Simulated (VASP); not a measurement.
Wanted: the native input for a VASP 6.6.1 run.

```
Task                   : single point
Functional             : PBEsol
Potentials or basis    : VASP PAW PBE potentials, release 64 (In_d, Se, O)
Cutoff                 : 520 eV
k mesh                 : 1 × 1 × 1
Occupations            : fermi-dirac, width 0.01 eV
Spin                   : no spin polarisation
Dipole correction      : no
Further INCAR settings : ALGO = Normal; EDIFF = 1e-06; NBANDS = 135
```

The structure of In12Se12O (a cell with a defect) lies in POSCAR:

```
In12Se12O
1.0
   -3.9736966600      6.8826445000      0.0000000000
  -11.9210899700      0.0000000000      0.0000000000
   -1.9868483300      1.1471074200      8.1298164600
In Se O
12 12 1
Direct
    0.4300872145      0.2955515739      0.3470180465
    0.5125729482      0.3133340577      0.0002550062
    0.4177308217      0.6263806808      0.3303336784
    0.5165454520      0.6442525007     -0.0087984901
    0.4557506647      0.9652612175      0.3568125638
    0.5255204763      0.9771365856      0.0123343872
    0.9340336733      0.3046918605      0.3429080697
    1.0197620278      0.3126562933     -0.0009910925
    0.8835287491      0.6207155044      0.3328024964
    1.0084932924      0.6408010337     -0.0055212085
    0.9430631227      0.9840812455      0.3602937354
    1.0119874705      0.9856775340      0.0192072864
    0.2194517870      0.1022351221      0.8489700353
    0.0920228951      0.0758352231      0.5133855868
    0.2122245503      0.4397484869      0.8276596798
    0.0707660622      0.3991133757      0.5109033116
    0.1915078861      0.7804754208      0.8604238913
    0.0879674069      0.7448087919      0.5210479210
    0.7155942086      0.1063084365      0.8450373781
    0.5865638246      0.0634213408      0.5237876906
    0.7127009943      0.4373083935      0.8365426756
    0.5718718598      0.3931805237      0.5006612833
    0.7035027664      0.7797573194      0.8373801137
    0.5233741758      0.7308435995      0.5099129724
    0.8745906150      0.7438632056      0.4727601869
```

These files were run (other wordings do the same):

INCAR

```
  PREC = Accurate
  ENCUT = 520
  EDIFF = 1E-6
  ISMEAR = -1
  SIGMA = 0.01
  LREAL = False
  LASPH = True
  NELM = 120
  ALGO = Normal
  ISIF = 2
  LWAVE = False
  LCHARG = False
  GGA = PS
  NBANDS = 135
  GGA_COMPAT = False
```

KPOINTS

```
regular mesh
0
Gamma
  1 1 1
```

Potentials or basis: VASP PAW PBE potentials, release 64 (In_d, Se, O).

The run is started by

```bash
$ cat potpaw_PBE.64/In_d/POTCAR potpaw_PBE.64/Se/POTCAR potpaw_PBE.64/O/POTCAR > POTCAR
$ mpirun -np 1 vasp_gam > vasp.out
```

It gave:

* Pressure: 2.0 GPa
* Largest force: 0.116 eV/Å

Caveat: the k points lie up to 0.83 Å⁻¹ apart, too coarse for converged energies, forces and pressures; the PAW data sets were made with another functional, which shifts forces and pressure a little.

It took 3.7 min on 1 thread of Intel Xeon 8481C (shared host), peak memory 0.72 GiB.
